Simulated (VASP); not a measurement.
# ScWSe2O2 (P4/mmm) in VASP: a series of runs

The runs below take ScWSe2O2 through single point, with PBE.

All numbers are computed with VASP 6.6.1; they aren't measurements. Logs are shortened: lines on timing, memory, paths and dates and some standing lists are left out, and cuts for length are marked.

### Step 1. The cell of the first run

Symmetry: P4/mmm, No. 123, tetragonal system. The conventional cell has a = 3.782 Å, b = 3.782 Å, c = 7.582 Å, α = 90.00°, β = 90.00°, γ = 90.00°. Sc (site symmetry 4/mmm) has 8 Se at 2.94 Å and 4 Sc at 3.78 Å and 2 W at 3.79 Å within 3.9 Å. Within 2.5 Å of W (site symmetry 4/mmm) lie 4 O at 1.89 Å. Within 3.2 Å of Se (site symmetry 4mm) lie 1 Se at 2.43 Å and 4 Sc at 2.94 Å and 4 O at 3.19 Å. O (site symmetry mmm) has 2 W at 1.89 Å within 2.5 Å.

The cell was generated, and may not be a known phase.

### Step 2. Single point, PBE

Contents of INCAR:

```
PREC = Accurate
ENCUT = 600
EDIFF = 1E-6
ISMEAR = 0
SIGMA = 0.15
LREAL = False
LASPH = True
NELM = 120
ALGO = Normal
ISIF = 2
LWAVE = False
LCHARG = True
GGA = PE
LELF = True
LVHAR = True
NBANDS = 34
GGA_COMPAT = False
```

Contents of KPOINTS:

```
regular mesh
0
Gamma
  3 3 2
```

Contents of POSCAR:

```
ScWSe2O2
1.0
    3.7819726631      0.0000000000      0.0000000000
    0.0000000000      3.7819726631      0.0000000000
    0.0000000000      0.0000000000      7.5820853895
Sc W Se O
1 1 2 2
Direct
    0.0000000000      0.0000000000      0.5000000000
    0.0000000000      0.0000000000      0.0000000000
    0.5000000000      0.5000000000      0.3395144417
    0.5000000000      0.5000000000      0.6604855583
    0.0000000000      0.5000000000      0.0000000000
    0.5000000000      0.0000000000      0.0000000000
```

Potentials or basis: VASP PAW PBE potentials, release 64 (Sc_sv, W_sv, Se, O).

Started as:

```bash
> cat potpaw_PBE.64/Sc_sv/POTCAR potpaw_PBE.64/W_sv/POTCAR potpaw_PBE.64/Se/POTCAR potpaw_PBE.64/O/POTCAR > POTCAR
> mpirun -np 1 vasp_std > vasp.out
```

OUTCAR:

```text
PREC = Accurate
   ENCUT = 600
   EDIFF = 1E-6
   ISMEAR = 0
   LREAL = False
   LASPH = True
   NELM = 120
   ISIF = 2
   GGA = PE

 ion  position               nearest neighbor table
   1  0.000  0.000  0.500-   3 2.94   4 2.94   3 2.94   4 2.94   3 2.94   4 2.94   3 2.94   4 2.94

   2  0.000  0.000  0.000-   5 1.89   6 1.89   5 1.89   6 1.89
   3  0.500  0.500  0.340-   4 2.43   1 2.94   1 2.94   1 2.94   1 2.94
   4  0.500  0.500  0.660-   3 2.43   1 2.94   1 2.94   1 2.94   1 2.94
   5  0.000  0.500  0.000-   2 1.89   2 1.89
   6  0.500  0.000  0.000-   2 1.89   2 1.89

  LATTYP: Found a simple tetragonal cell.
 ALAT       =     3.7819726631
 C/A-ratio  =     2.0047964554

  Lattice vectors:

 A1 = (   3.7819726631,   0.0000000000,   0.0000000000)
 A2 = (   0.0000000000,   3.7819726631,   0.0000000000)
 A3 = (   0.0000000000,   0.0000000000,   7.5820853895)

Analysis of symmetry for initial positions (statically):
=====================================================================
 Subroutine PRICEL returns:
 Original cell was already a primitive cell.

 Routine SETGRP: Setting up the symmetry group for a
 simple tetragonal supercell.

 Subroutine GETGRP returns: Found 16 space group operations
 (whereof 16 operations were pure point group operations)
 out of a pool of 16 trial point group operations.

The static configuration has the point symmetry D_4h.

Analysis of symmetry for dynamics (positions and initial velocities):
=====================================================================
 Subroutine PRICEL returns:
 Original cell was already a primitive cell.

 Routine SETGRP: Setting up the symmetry group for a
 simple tetragonal supercell.

 Subroutine GETGRP returns: Found 16 space group operations
 (whereof 16 operations were pure point group operations)
 out of a pool of 16 trial point group operations.

The dynamic configuration has the point symmetry D_4h.

 Subroutine INISYM returns: Found 16 space group operations
 (whereof 16 operations are pure point group operations),
 and found     1 'primitive' translations

----------------------------------------------------------------------------------------

                                     Primitive cell

  volume of cell :     108.4490

  direct lattice vectors                    reciprocal lattice vectors
     3.781972663  0.000000000  0.000000000     0.264412276  0.000000000  0.000000000
     0.000000000  3.781972663  0.000000000     0.000000000  0.264412276  0.000000000
     0.000000000  0.000000000  7.582085390     0.000000000  0.000000000  0.131889836

  length of vectors
     3.781972663  3.781972663  7.582085390     0.264412276  0.264412276  0.131889836

  position of ions in fractional coordinates (direct lattice)
     0.000000000  0.000000000  0.500000000
     0.000000000  0.000000000  0.000000000
     0.500000000  0.500000000  0.339514442
     0.500000000  0.500000000  0.660485558
     0.000000000  0.500000000  0.000000000
     0.500000000  0.000000000  0.000000000

  ion indices of the primitive-cell ions
   primitive index   ion index
                 1           1
                 2           2
                 3           3
                 4           4
                 5           5
                 6           6

----------------------------------------------------------------------------------------

 KPOINTS: regular mesh

Automatic generation of k-mesh.
 Grid dimensions read from file:
 generate k-points for:    3    3    2

 Generating k-lattice:

  Cartesian coordinates                     Fractional coordinates (reciprocal lattice)
     0.088137425  0.000000000  0.000000000     0.333333333  0.000000000  0.000000000
     0.000000000  0.088137425  0.000000000     0.000000000  0.333333333  0.000000000
     0.000000000  0.000000000  0.065944918     0.000000000  0.000000000  0.500000000

  Length of vectors
     0.088137425  0.088137425  0.065944918

  Shift w.r.t. Gamma in fractional coordinates (k-lattice)
     0.000000000  0.000000000  0.000000000

 Subroutine IBZKPT returns following result:
 ===========================================

 Found      6 irreducible k-points:

 Following reciprocal coordinates:
            Coordinates               Weight
  0.000000  0.000000  0.000000      1.000000
  0.333333  0.000000  0.000000      4.000000
  0.333333  0.333333  0.000000      4.000000
  0.000000  0.000000  0.500000      1.000000
  0.333333  0.000000  0.500000      4.000000
  0.333333  0.333333  0.500000      4.000000
   k-points           NKPTS =      6   k-points in BZ     NKDIM =      6   number of bands    NBANDS=     34
   number of dos      NEDOS =    301   number of ions     NIONS =      6
   total plane-waves  NPLWV =  57600
   dimension x,y,z NGX =    30 NGY =   30 NGZ =   64
   dimension x,y,z NGXF=    60 NGYF=   60 NGZF=  128
   ions per type =               1   1   2   2
   NGX,Y,Z   is equivalent  to a cutoff of  13.19, 13.19, 14.03 a.u.
   NGXF,Y,Z  is equivalent  to a cutoff of  26.37, 26.37, 28.07 a.u.
 SYSTEM =  unknown system
   PREC   = accura    normal or accurate (medium, high low for compatibility)
   ISTART =      0    job   : 0-new  1-cont  2-samecut
   ICHARG =      2    charge: 1-file 2-atom 10-const
   ISPIN  =      1    spin polarized calculation?
   LNONCOLLINEAR =      F non collinear calculations
   LSORBIT =      F    spin-orbit coupling
   LASPH  =      T    aspherical Exc in radial PAW
   ENCUT  =  600.0 eV  44.10 Ry    6.64 a.u.   7.55  7.55 15.14*2*pi/ulx,y,z
   NELM   =    120;   NELMIN=  2; NELMDL= -5     # of ELM steps
   EDIFF  = 0.1E-05   stopping-criterion for ELM
   LREAL  =      F    real-space projection
   EDIFFG = 0.1E-04   stopping-criterion for IOM
   NSW    =      0    number of steps for IOM
   IBRION =     -1    ionic relax: 0-MD 1-quasi-New 2-CG
   NFREE  =      0    steps in history (QN), initial steepest desc. (CG)
   ISIF   =      2    stress and relaxation
   ISYM   =      2    0-nonsym 1-usesym 2-fastsym
   POTIM  = 0.5000    time-step for ionic-motion
   TEBEG  =    0.0;   TEEND  =   0.0 temperature during run
   PSTRESS=    0.0 pullay stress
   NELECT =      49.0000    total number of electrons
   NUPDOWN=      -1.0000    fix difference up-down
   EMIN   =  10.00;   EMAX   =-10.00  energy-range for DOS
   EFERMI =   0.00;   METHOD = LEGACY
   ISMEAR =     0;   SIGMA  =   0.15  broadening in eV -4-tet -1-fermi 0-gaus
   EFERMI_NEDOS =   21; number of points for ismear=-14 and -15
   IALGO  =     38    algorithm
   IMIX   =      4    mixing-type and parameters
     AMIX     =   0.40;   BMIX     =  1.00
     AMIX_MAG =   1.60;   BMIX_MAG =  1.00
  volume/ion in A,a.u.               =      18.07       121.97
  Fermi-wavevector in a.u.,A,eV,Ry     =   1.256218  2.373908 21.471135  1.578084
  Thomas-Fermi vector in A             =   2.389937
   LORBIT       =      0    0 simple, 1 ext, 2 COOP (PROOUT), +10 PAW based schemes
   GGA     = PE    functional components
   LHFCALC =     F    Hartree Fock is set to
   AEXX    =    0.0000 exact exchange contribution
   IVDW    =     0    specifies the selected vdW correction
   LEPSILON=     F    determine dielectric tensor
   LRPA    =     F    only Hartree local field effects (RPA)
 non-spin polarized calculation
 Gauss-broadening in eV      SIGMA  =   0.15
  energy-cutoff  :      600.00
  volume of cell :      108.45
 maximum number of plane-waves:      3647
 NGX is ok and might be reduce to    30

 number of electron      49.0000008 magnetization

 Free energy of the ion-electron system (eV)
  ---------------------------------------------------
  ext. energy  EPLUGINS =         0.00000000
  ---------------------------------------------------
  free energy    TOTEN  =       -43.02411080 eV

  energy without entropy =      -42.96659256  energy(sigma->0) =      -42.99535168

 E-fermi :   5.0926     XC(G=0): -10.2811

 val. band max:        5.0442614786   @ k =   0.0000   0.0000   0.5000
 cond. band min:       5.1705805025   @ k =   0.3333   0.0000   0.0000
 fundamental gap:      0.1263190239
 Fermi energy:         5.0926347597

 k-point     1 :       0.0000    0.0000    0.0000
  band No.  band energies     occupation
      1     -69.7885      2.00000
      2     -45.6848      2.00000
      3     -34.1916      2.00000
      4     -34.1916      2.00000
      5     -33.7576      2.00000
      6     -24.2914      2.00000
[... 26 lines left out ...]
     33       7.6374      0.00000
     34       7.6375      0.00000

 k-point     2 :       0.3333    0.0000    0.0000
  band No.  band energies     occupation
      1     -69.7879      2.00000
      2     -45.6824      2.00000
      3     -34.2675      2.00000
      4     -34.1883      2.00000
      5     -33.7540      2.00000
      6     -24.3363      2.00000
[... 26 lines left out ...]
     33       7.5909      0.00000
     34       8.7748      0.00000

 k-point     3 :       0.3333    0.3333    0.0000
  band No.  band energies     occupation
      1     -69.7873      2.00000
      2     -45.6801      2.00000
      3     -34.2641      2.00000
      4     -34.2637      2.00000
      5     -33.7504      2.00000
      6     -24.3285      2.00000
[... 26 lines left out ...]
     33       8.6310      0.00000
     34       9.0632      0.00000

 k-point     4 :       0.0000    0.0000    0.5000
  band No.  band energies     occupation
      1     -69.7885      2.00000
      2     -45.6848      2.00000
      3     -34.1916      2.00000
      4     -34.1916      2.00000
      5     -33.7576      2.00000
      6     -24.2914      2.00000
[... 26 lines left out ...]
     33       7.6338      0.00000
     34       7.6338      0.00000

 k-point     5 :       0.3333    0.0000    0.5000
  band No.  band energies     occupation
      1     -69.7879      2.00000
      2     -45.6824      2.00000
      3     -34.2675      2.00000
      4     -34.1883      2.00000
      5     -33.7540      2.00000
      6     -24.3364      2.00000
[... 26 lines left out ...]
     33       7.5450      0.00000
     34       8.8670      0.00000

 k-point     6 :       0.3333    0.3333    0.5000
  band No.  band energies     occupation
      1     -69.7873      2.00000
      2     -45.6801      2.00000
      3     -34.2641      2.00000
      4     -34.2637      2.00000
      5     -33.7504      2.00000
      6     -24.3286      2.00000
[... 26 lines left out ...]
     33       8.7957      0.00000
     34       8.7971      0.00000

------------------------ aborting loop because EDIFF is reached ----------------------------------------

  FORCE on cell =-STRESS in cart. coord.  units (eV):
  Direction    XX          YY          ZZ          XY          YZ          ZX
  --------------------------------------------------------------------------------------
  -------------------------------------------------------------------------------------
  Total        0.6404750      0.6404750      0.5006765      0.0000000      0.0000000      0.0000000
  in kB        9.4620954      9.4620954      7.3967744      0.0000000      0.0000000      0.0000000
  external PRESSURE =       8.7736551 kB  Pullay stress =       0.0000000 kB

 VOLUME and BASIS-vectors are now :
 -----------------------------------------------------------------------------
  energy-cutoff  :      600.00
  volume of cell :      108.45
      direct lattice vectors                 reciprocal lattice vectors
     3.781972663  0.000000000  0.000000000     0.264412276  0.000000000  0.000000000
     0.000000000  3.781972663  0.000000000     0.000000000  0.264412276  0.000000000
     0.000000000  0.000000000  7.582085390     0.000000000  0.000000000  0.131889836

 POSITION                                       TOTAL-FORCE (eV/Angst)
 -----------------------------------------------------------------------------------
      0.00000      0.00000      3.79104        -0.000000      0.000000      0.000000
      0.00000      0.00000      0.00000        -0.000000      0.000000      0.000000
      1.89099      1.89099      2.57423        -0.000000      0.000000      0.021858
      1.89099      1.89099      5.00786         0.000000     -0.000000     -0.021858
      0.00000      1.89099      0.00000        -0.000000      0.000000      0.000000
      1.89099      0.00000      0.00000        -0.000000      0.000000      0.000000
 -----------------------------------------------------------------------------------
    total drift:                                0.000000      0.000000      0.000000

  FREE ENERGIE OF THE ION-ELECTRON SYSTEM (eV)
  ---------------------------------------------------
  free  energy   TOTEN  =       -43.0241108035 eV

  energy  without entropy=      -42.9665925603  energy(sigma->0) =      -42.99535168
```

Wall time 44 s (1 thread of Intel Xeon 8481C, shared host); peak memory 0.25 GiB.

What came out:

- Free energy: -43.0241 eV
- Pressure: 0.9 GPa
- Largest force: 0.022 eV/Å
- Band gap on the k mesh: zero (an odd number of electrons rules out a gap without spin polarisation)

Forces on the atoms (eV/Å):
```
Sc   0.000  0.000  0.000
W    0.000  0.000  0.000
Se   0.000  0.000  0.022
Se   0.000  0.000 -0.022
O    0.000  0.000  0.000
O    0.000  0.000  0.000
```

Levels at points of the mesh, in eV from the Fermi level:
```tsv
k point	band 20	band 21	band 22	band 23	band 24	band 25	band 26	band 27	band 28	band 29
(0.00, 0.00, 0.00)	-2.80	-2.80	-2.04	-2.04	-0.95	-0.86	-0.14	0.12	0.12	0.87
(0.00, 0.00, 0.50)	-2.91	-2.91	-1.74	-1.74	-1.35	-0.92	-0.14	-0.05	-0.05	0.85
```

Caveat: the k points lie up to 0.55 Å⁻¹ apart, too coarse for converged energies and pressures of a metal; spin-orbit coupling is left out, which moves the levels of the heavy elements; an odd number of electrons without spin polarisation forces a metal; a magnetic or distorted state may lie lower.

### Step 3. Single point, PBE

This run uses another cell than the first one, of 21.42 Å³/atom.

Contents of INCAR:

```
  PREC = Accurate
  ENCUT = 600
  EDIFF = 1E-6
  ISMEAR = 0
  SIGMA = 0.15
  LREAL = F
  LASPH = T
  NELM = 120
  ALGO = Normal
  ISIF = 2
  LWAVE = F
  LCHARG = T
  GGA = PE
  LELF = T
  LVHAR = T
  NBANDS = 34
  GGA_COMPAT = F
```

Contents of KPOINTS:

```
Automatic mesh
0
Gamma
  3 3 2
```

Contents of POSCAR:

```
ScWSe2O2
1.0
    4.7972916846      0.0000000000      0.0000000000
    0.0000000000      4.7972916846      0.0000000000
    0.0000000000      0.0000000000      5.5835726605
Sc W Se O
1 1 2 2
Direct
    0.0000000000      0.0000000000      0.5000000000
    0.0000000000      0.0000000000      0.0000000000
    0.0000000000      0.5000000000      0.0000000000
    0.5000000000      0.0000000000      0.0000000000
    0.5000000000      0.5000000000      0.3801638834
    0.5000000000      0.5000000000      0.6198361166
```

Potentials or basis: VASP PAW PBE potentials, release 64 (Sc_sv, W_sv, Se, O).

Started as:

```bash
> cat potpaw_PBE.64/Sc_sv/POTCAR potpaw_PBE.64/W_sv/POTCAR potpaw_PBE.64/Se/POTCAR potpaw_PBE.64/O/POTCAR > POTCAR
> mpirun -np 1 vasp_std > vasp.out
```

Wall time 80 s (1 thread of Intel Xeon (Emerald Rapids), shared host); peak memory 0.28 GiB.

Results (log left out):

```
Free energy            : -34.4369 eV
Pressure               : 0.6 GPa
Largest force          : 0.465 eV/Å
Band gap on the k mesh : zero (an odd number of electrons rules out a gap without spin polarisation)
```

Forces on the atoms (eV/Å):
```
Sc   0.000  0.000  0.000
W    0.000  0.000  0.000
Se   0.000  0.000  0.000
Se   0.000  0.000  0.000
O    0.000  0.000 -0.465
O    0.000  0.000  0.465
```

Levels at points of the mesh, in eV from the Fermi level:
```
           k point  band 22  band 23  band 24  band 25  band 26  band 27
(0.00, 0.00, 0.00)    -1.74    -1.34    -0.67    -0.67    -0.17    -0.17
(0.00, 0.00, 0.50)    -1.05    -0.86    -0.86    -0.85     0.14     0.14
```

Caveat: the k points lie up to 0.56 Å⁻¹ apart, too coarse for converged energies and pressures of a metal; spin-orbit coupling is left out, which moves the levels of the heavy elements; an odd number of electrons without spin polarisation forces a metal; a magnetic or distorted state may lie lower.

The gap in the log of VASP goes by the Fermi energy; the results here count the filled bands.